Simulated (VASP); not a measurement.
# Al16ZnN16 (a cell with a defect) in VASP: single point with PBE

Aim: the single point of Al16ZnN16 (a cell with a defect) with PBE.

Program: VASP 6.6.1. These are calculated values, not measurements. Logs are shortened: lines on timing, memory, paths and dates and some standing lists are left out, and cuts for length are marked.

### 1 The cell of the first run

The cell holds a defect, 33 atoms: a = 6.260 Å, b = 6.260 Å, c = 10.035 Å, α = 90.00°, β = 90.00°, γ = 120.00°.

### 2 Single point, PBE

File INCAR:

```
ALGO = Normal
EDIFF = 1E-6
ENCUT = 520
GGA = PE
GGA_COMPAT = False
ISIF = 2
ISMEAR = -1
LASPH = True
LCHARG = True
LELF = True
LREAL = Auto
LVHAR = True
LWAVE = False
NBANDS = 92
NELM = 120
PREC = Accurate
SIGMA = 0.01
```

File KPOINTS:

```
k-points
0
Gamma
  1 1 1
```

File POSCAR:

```
Al16ZnN16
1.0
    6.2595139128      0.0000000578      0.0000000000
   -3.1297570064      5.4208980350      0.0000000000
    0.0000000000      0.0000000000     10.0348065929
Al N Zn
16 16 1
Direct
    0.3122843969      0.1566953711      0.1902579848
    0.1724727227      0.3547098425      0.5211227579
    0.3342539884      0.1663105340      0.7366885485
    0.1623718252      0.3397609952      0.9827697224
    0.3258664009      0.6626438170      0.2409472479
    0.1708285626      0.8130086695      0.5229836435
    0.3415504407      0.6693452932      0.7553876482
    0.1627258016      0.8225679485      0.9828223195
    0.8344062000      0.1652203991      0.2414024292
    0.6696029976      0.3325421730      0.5100369784
    0.8277779438      0.1627317628      0.7539377615
    0.6678976432      0.3337668452      0.9936962636
    0.8337465637      0.6678099585      0.2411052315
    0.6603830858      0.8290633206      0.5020898851
    0.8276188147      0.6630262179      0.7538045016
    0.6651696377      0.8325637750      1.0005857780
    0.3314633950      0.1651301991      0.5097456538
    0.1592114276      0.3491714234      0.1655947582
    0.3293531658      0.1663021569      0.9383441346
    0.1615639141      0.3384612562      0.7042928347
    0.3309293735      0.6659477019      0.4386284582
    0.1602321261      0.8078426072      0.1663367775
    0.3431977260      0.6728986688      0.9351314738
    0.1618055008      0.8176747642      0.7060080518
    0.8342502293      0.1712967891      0.4442850698
    0.6611898440      0.3284297716      0.1854681956
    0.8245217694      0.1613669803      0.9384376096
    0.6774080444      0.3361607629      0.6993533287
    0.8330482483      0.6629752253      0.4477074285
    0.6557418016      0.8261435086      0.1864180847
    0.8248700307      0.6659061871      0.9387420257
    0.6681335354      0.8319028230      0.6887493324
    0.0804447640      0.0360579669      0.3718823817
```

Potentials or basis: VASP PAW PBE potentials, release 64 (Al, N, Zn).

Started as:

```console
$ cat potpaw_PBE.64/Al/POTCAR potpaw_PBE.64/N/POTCAR potpaw_PBE.64/Zn/POTCAR > POTCAR
$ mpirun -np 1 vasp_gam > vasp.out
```

OUTCAR:

```text
EDIFF = 1E-6
   ENCUT = 520
   GGA = PE
   ISIF = 2
   ISMEAR = -1
   LASPH = True
   LREAL = Auto
   NELM = 120
   PREC = Accurate

 ion  position               nearest neighbor table
   1  0.312  0.157  0.190-  26 1.89  18 1.89  22 1.91  33 2.21  19 2.53   4 2.76  12 2.76   8 2.76
                             9 3.06  13 3.07   5 3.17   5 3.18  13 3.27   9 3.28
   2  0.172  0.355  0.521-  20 1.84  21 1.88  17 1.90  25 1.99  33 2.32   6 2.87   3 2.88   7 2.91
                            11 2.99  14 3.02  10 3.08  10 3.19  14 3.25   5 3.27   9 3.35
   3  0.334  0.166  0.737-  20 1.90  28 1.90  24 1.91  19 2.02  17 2.28   6 2.88   2 2.88  10 2.91
                             8 3.09   4 3.10  15 3.10  11 3.11   7 3.13   7 3.14  12 3.15  11 3.16
   4  0.162  0.340  0.983-  18 1.84  23 1.87  27 1.89  19 1.90   1 2.76   7 2.90  11 2.93   8 3.02
                            12 3.08   3 3.10  16 3.12   5 3.13   9 3.15  16 3.15  12 3.19   8 3.24
   5  0.326  0.663  0.241-  22 1.84  18 1.86  30 1.87  21 1.98  16 3.03   9 3.10  13 3.10   4 3.13
                             8 3.13  13 3.16   9 3.16   1 3.17   1 3.18  14 3.19   2 3.27   6 3.28
   6  0.171  0.813  0.523-  24 1.84  21 1.87  17 1.92  29 1.98  33 2.31   2 2.87   3 2.88   7 2.89
                            15 2.97  14 3.02  10 3.08  10 3.19  14 3.25   5 3.28
   7  0.342  0.669  0.755-  23 1.80  24 1.85  20 1.87  32 1.89   6 2.89   4 2.90   2 2.91   8 2.91
                            16 3.02  15 3.06  11 3.07  14 3.07   3 3.13   3 3.14  11 3.19  15 3.20
   8  0.163  0.823  0.983-  22 1.84  23 1.86  31 1.89  19 1.92   1 2.76   7 2.91  15 2.93   4 3.02
                            12 3.08   3 3.09  16 3.12   5 3.13  13 3.15  16 3.15  12 3.18   4 3.24
   9  0.834  0.165  0.241-  26 1.91  30 1.92  18 1.92  25 2.04  33 2.45  16 3.02   1 3.06  12 3.08
                             5 3.10  13 3.11   4 3.15  13 3.15   5 3.16  14 3.19  10 3.24   1 3.28
  10  0.670  0.333  0.510-  17 1.83  25 1.89  29 1.90  28 1.90   3 2.91  11 3.03  15 3.03   6 3.08
                             2 3.08  14 3.12  14 3.14   2 3.19   6 3.19   9 3.24  13 3.25
  11  0.828  0.163  0.754-  28 1.84  27 1.85  20 1.88  32 1.91   4 2.93   2 2.99  12 3.00  10 3.03
                            16 3.05   7 3.07   3 3.11  14 3.11  15 3.13  15 3.13   3 3.16   7 3.19
  12  0.668  0.334  0.994-  27 1.87  31 1.88  19 1.92  26 1.92   1 2.76  15 3.00  11 3.00  13 3.07
                             4 3.08   9 3.08   8 3.08  16 3.13  16 3.13   3 3.15   8 3.18   4 3.19
  13  0.834  0.668  0.241-  30 1.91  26 1.92  22 1.93  29 2.07  33 2.42  16 3.02   1 3.07  12 3.07
                             5 3.10   9 3.11   8 3.15   9 3.15   5 3.16  14 3.19  10 3.25   1 3.27
  14  0.660  0.829  0.502-  32 1.87  21 1.90  29 1.92  25 1.94  33 2.63   2 3.02   6 3.02   7 3.07
                            15 3.11  11 3.11  10 3.12  10 3.14  13 3.19   5 3.19   9 3.19   6 3.25
  15  0.828  0.663  0.754-  31 1.86  28 1.86  24 1.88  32 1.90   8 2.93   6 2.97  12 3.00  10 3.03
                            16 3.06   7 3.06   3 3.10  14 3.11  11 3.13  11 3.13   3 3.17   7 3.20
  16  0.665  0.833  0.001-  23 1.86  30 1.87  31 1.87  27 1.89  13 3.02   9 3.02   7 3.02   5 3.03
                            11 3.05  15 3.06   8 3.12   4 3.12  12 3.13  12 3.13   4 3.15   8 3.15
  17  0.331  0.165  0.510-  10 1.83   2 1.90   6 1.92  33 1.94   3 2.28
  18  0.159  0.349  0.166-   4 1.84   5 1.86   1 1.89   9 1.92
  19  0.329  0.166  0.938-   4 1.90   8 1.92  12 1.92   3 2.02   1 2.53
  20  0.162  0.338  0.704-   2 1.84   7 1.87  11 1.88   3 1.90
  21  0.331  0.666  0.439-   6 1.87   2 1.88  14 1.90   5 1.98
  22  0.160  0.808  0.166-   8 1.84   5 1.84   1 1.91  13 1.93
  23  0.343  0.673  0.935-   7 1.80   8 1.86  16 1.86   4 1.87
  24  0.162  0.818  0.706-   6 1.84   7 1.85  15 1.88   3 1.91
  25  0.834  0.171  0.444-  10 1.89  14 1.94   2 1.99   9 2.04  33 2.22
  26  0.661  0.328  0.185-   1 1.89   9 1.91  13 1.92  12 1.92
  27  0.825  0.161  0.938-  11 1.85  12 1.87   4 1.89  16 1.89
  28  0.677  0.336  0.699-  11 1.84  15 1.86   3 1.90  10 1.90
  29  0.833  0.663  0.448-  10 1.90  14 1.92   6 1.98  13 2.07  33 2.19
  30  0.656  0.826  0.186-  16 1.87   5 1.87  13 1.91   9 1.92
  31  0.825  0.666  0.939-  15 1.86  16 1.87  12 1.88   8 1.89
  32  0.668  0.832  0.689-  14 1.87   7 1.89  15 1.90  11 1.91
  33  0.080  0.036  0.372-  17 1.94  29 2.19   1 2.21  25 2.22   6 2.31   2 2.32  13 2.42   9 2.45
                            14 2.63

  LATTYP: Found a hexagonal cell.
 ALAT       =     6.2595139128
 C/A-ratio  =     1.6031287306

  Lattice vectors:

 A1 = (   6.2595139128,   0.0000000578,   0.0000000000)
 A2 = (  -3.1297570064,   5.4208980350,   0.0000000000)
 A3 = (   0.0000000000,   0.0000000000,  10.0348065929)

Analysis of symmetry for initial positions (statically):
=====================================================================
 Subroutine PRICEL returns:
 Original cell was already a primitive cell.

 Routine SETGRP: Setting up the symmetry group for a
 hexagonal supercell.

 Subroutine GETGRP returns: Found  1 space group operations
 (whereof  1 operations were pure point group operations)
 out of a pool of 24 trial point group operations.

The static configuration has the point symmetry C_1 .

Analysis of symmetry for dynamics (positions and initial velocities):
[... 114 lines left out ...]
    -0.000000002  0.184471279  0.000000000     0.000000000  1.000000000  0.000000000
     0.000000000  0.000000000  0.099653141     0.000000000  0.000000000  1.000000000

  Length of vectors
     0.184471279  0.184471279  0.099653141

  Shift w.r.t. Gamma in fractional coordinates (k-lattice)
     0.000000000  0.000000000  0.000000000

 Subroutine IBZKPT returns following result:
 ===========================================

 Found      1 irreducible k-points:

 Following reciprocal coordinates:
            Coordinates               Weight
  0.000000  0.000000  0.000000      1.000000
   k-points           NKPTS =      1   k-points in BZ     NKDIM =      1   number of bands    NBANDS=     92
   number of dos      NEDOS =    301   number of ions     NIONS =     33
   total plane-waves  NPLWV = 184320
   dimension x,y,z NGX =    48 NGY =   48 NGZ =   80
   dimension x,y,z NGXF=    96 NGYF=   96 NGZF=  160
   ions per type =              16  16   1
   NGX,Y,Z   is equivalent  to a cutoff of  12.75, 12.75, 13.25 a.u.
   NGXF,Y,Z  is equivalent  to a cutoff of  25.50, 25.50, 26.51 a.u.
 SYSTEM =  unknown system
   PREC   = accura    normal or accurate (medium, high low for compatibility)
   ISTART =      0    job   : 0-new  1-cont  2-samecut
   ICHARG =      2    charge: 1-file 2-atom 10-const
   ISPIN  =      1    spin polarized calculation?
   LNONCOLLINEAR =      F non collinear calculations
   LSORBIT =      F    spin-orbit coupling
   LASPH  =      T    aspherical Exc in radial PAW
   ENCUT  =  520.0 eV  38.22 Ry    6.18 a.u.  11.64 11.64 18.66*2*pi/ulx,y,z
   NELM   =    120;   NELMIN=  2; NELMDL= -5     # of ELM steps
   EDIFF  = 0.1E-05   stopping-criterion for ELM
   LREAL  =      T    real-space projection
   EDIFFG = 0.1E-04   stopping-criterion for IOM
   NSW    =      0    number of steps for IOM
   IBRION =     -1    ionic relax: 0-MD 1-quasi-New 2-CG
   NFREE  =      0    steps in history (QN), initial steepest desc. (CG)
   ISIF   =      2    stress and relaxation
   ISYM   =      2    0-nonsym 1-usesym 2-fastsym
   POTIM  = 0.5000    time-step for ionic-motion
   TEBEG  =    0.0;   TEEND  =   0.0 temperature during run
   PSTRESS=    0.0 pullay stress
   NELECT =     140.0000    total number of electrons
   NUPDOWN=      -1.0000    fix difference up-down
   EMIN   =  10.00;   EMAX   =-10.00  energy-range for DOS
   EFERMI =   0.00;   METHOD = LEGACY
   ISMEAR =    -1;   SIGMA  =   0.01  broadening in eV -4-tet -1-fermi 0-gaus
   EFERMI_NEDOS =   21; number of points for ismear=-14 and -15
   IALGO  =     38    algorithm
   IMIX   =      4    mixing-type and parameters
     AMIX     =   0.40;   BMIX     =  1.00
     AMIX_MAG =   1.60;   BMIX_MAG =  1.00
  volume/ion in A,a.u.               =      10.32        69.63
  Fermi-wavevector in a.u.,A,eV,Ry     =   1.217336  2.300432 20.162576  1.481908
  Thomas-Fermi vector in A             =   2.352660
   LORBIT       =      0    0 simple, 1 ext, 2 COOP (PROOUT), +10 PAW based schemes
   GGA     = PE    functional components
   LHFCALC =     F    Hartree Fock is set to
   AEXX    =    0.0000 exact exchange contribution
   IVDW    =     0    specifies the selected vdW correction
   LEPSILON=     F    determine dielectric tensor
   LRPA    =     F    only Hartree local field effects (RPA)
 non-spin polarized calculation
  energy-cutoff  :      520.00
  volume of cell :      340.50
 maximum number of plane-waves:      4582
 NGX is ok and might be reduce to    48

 number of electron     139.9999998 magnetization

 Free energy of the ion-electron system (eV)
  ---------------------------------------------------
  ext. energy  EPLUGINS =         0.00000000
  ---------------------------------------------------
  free energy    TOTEN  =      -222.31943538 eV

  energy without entropy =     -222.31943538  energy(sigma->0) =     -222.31943538

 E-fermi :   8.9808     XC(G=0): -11.0056

 val. band max:        8.6789700937   @ k =   0.0000   0.0000   0.0000
 cond. band min:      10.2859720289   @ k =   0.0000   0.0000   0.0000
 fundamental gap:      1.6070019352
 Fermi energy:         8.9808015203

 k-point     1 :       0.0000    0.0000    0.0000
  band No.  band energies     occupation
      1      -9.0435      2.00000
      2      -8.1746      2.00000
      3      -7.9087      2.00000
      4      -7.1429      2.00000
      5      -7.0790      2.00000
      6      -7.0640      2.00000
[... 74 lines left out ...]
     81      12.1012      0.00000
     82      12.2484      0.00000
 [bands above 82 left out]

------------------------ aborting loop because EDIFF is reached ----------------------------------------

  FORCE on cell =-STRESS in cart. coord.  units (eV):
  Direction    XX          YY          ZZ          XY          YZ          ZX
  --------------------------------------------------------------------------------------
  -------------------------------------------------------------------------------------
  Total       26.9327159     27.9965393     21.9923961     -3.8657241      0.3873417      0.6742369
  in kB      126.7272108    131.7328466    103.4813952    -18.1894925      1.8225688      3.1725043
  external PRESSURE =     120.6471509 kB  Pullay stress =       0.0000000 kB

 VOLUME and BASIS-vectors are now :
 -----------------------------------------------------------------------------
  energy-cutoff  :      520.00
  volume of cell :      340.50
      direct lattice vectors                 reciprocal lattice vectors
     6.259513913  0.000000058  0.000000000     0.159756813  0.092235641  0.000000000
    -3.129757006  5.420898035  0.000000000    -0.000000002  0.184471279  0.000000000
     0.000000000  0.000000000 10.034806593     0.000000000  0.000000000  0.099653141

 POSITION                                       TOTAL-FORCE (eV/Angst)
 -----------------------------------------------------------------------------------
      1.46433      0.84943      1.90920         0.570645      0.166768     -0.781422
     -0.03056      1.92285      5.22937        -0.041357      0.008358     -0.136614
      1.57176      0.90155      7.39253         0.044208     -0.120159     -0.372010
     -0.04700      1.84181      9.86190        -0.154349      0.271418     -0.502023
     -0.03415      3.59212      2.41786         0.050620     -0.106700     -0.565203
     -1.47522      4.40724      5.24804        -0.053416      0.200124     -0.094218
[... 25 lines left out ...]
      1.57854      4.50966      6.91147        -0.139522      0.085167      0.054603
      0.39069      0.19547      3.73177        -0.323729     -0.104417     -0.349038
 -----------------------------------------------------------------------------------
    total drift:                               -0.001782     -0.005969     -0.000400

  FREE ENERGIE OF THE ION-ELECTRON SYSTEM (eV)
  ---------------------------------------------------
  free  energy   TOTEN  =      -222.3194353840 eV

  energy  without entropy=     -222.3194353840  energy(sigma->0) =     -222.31943538
```

Wall time 2.3 min (1 thread of Intel Xeon (Emerald Rapids), shared host); peak memory 0.42 GiB.

Results:

| Property | Result |
| --- | --- |
| Free energy | -222.3194 eV |
| Pressure | 12.1 GPa |
| Largest force | 1.596 eV/Å |
| Band gap on the k mesh | 1.61 eV |

Forces on the atoms (eV/Å):
```
Al   0.571  0.167 -0.781
Al  -0.041  0.008 -0.137
Al   0.044 -0.120 -0.372
Al  -0.154  0.271 -0.502
Al   0.051 -0.107 -0.565
Al  -0.053  0.200 -0.094
Al  -0.043 -0.175 -0.369
Al   0.011 -0.073 -0.447
Al  -0.181  0.006 -0.512
Al  -0.208  0.031 -0.099
Al   0.182  0.097 -0.385
Al  -0.046  0.111 -0.470
Al   0.034 -0.352 -0.544
Al  -0.194  0.049 -0.341
Al   0.260 -0.109 -0.354
Al  -0.311 -0.074 -0.649
N    0.055 -0.205  1.582
N    0.036 -0.028  0.592
N    0.095 -0.154  0.659
N   -0.219  0.202  0.651
N    0.141 -0.090  0.214
N   -0.235  0.249  0.408
N    0.246 -0.094  0.109
N   -0.167  0.072  0.486
N    0.485 -0.133  0.033
N   -0.487 -0.042  0.306
N    0.198 -0.096  0.528
N   -0.258  0.066  0.087
N    0.346  0.239 -0.187
N    0.145  0.195  0.983
N    0.162 -0.091  0.466
N   -0.140  0.085  0.055
Zn  -0.324 -0.104 -0.349
```

Levels at points of the mesh, in eV from the valence-band top:
| k point | band 67 | band 68 | band 69 | band 70 | band 71 | band 72 | band 73 | band 74 |
| --- | --- | --- | --- | --- | --- | --- | --- | --- |
| (0.00, 0.00, 0.00) | -2.43 | -2.41 | -2.24 | 0.00 | 1.61 | 1.94 | 2.04 | 2.46 |

Caveat: the k points lie up to 1.16 Å⁻¹ apart, too coarse for converged energies, forces and pressures.
